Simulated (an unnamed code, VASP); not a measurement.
Two plane-wave programs on WS2

```
S W
1.0
     3.22300    0.00000    0.00000
    -1.61150    2.79120    0.00000
     0.00000    0.00000   32.29109
S W
2 1
Direct
  0.33333 0.66667 0.44993
  0.33333 0.66667 0.55008
  0.66667 0.33333 0.50001
```

Alike in both runs: task single point; functional PBE; dispersion D3(BJ); k mesh 12 × 12 × 1; occupations gaussian, width 0.02 eV; no spin polarisation.

|  | VASP | unnamed code |
| --- | --- | --- |
| version | VASP 6.6.1 | unnamed code |
| potentials or method | VASP PAW PBE potentials, release 64 (S, W_sv) | scalar-relativistic, plane waves, PAW |
| plane-wave cutoff (eV) | 520 | 420 |
| valence electrons in the cell | 26 | 26 |

```csv
,VASP,unnamed code,unnamed code less VASP
gap on the k mesh at the Fermi level (eV),1.79,1.79,-0.002
least direct gap on the mesh (eV),1.79,1.79,-0.002
rms of the force components (eV/Å),0.534,0.536,+0.0013
```

Neither program's run includes spin-orbit coupling.

Run times:

- unnamed code: 16 s of wall time on 1 thread of an Arm Neoverse V2, started by `dft run input.yaml --threads 1 --pin off --max-ram 3072MiB --backend cpu --events-out ev --progress --plain --runs-dir out`.

Each run was timed once on a shared host, so it is rough. A time includes anything else that the run computed. The unnamed code was a development build.
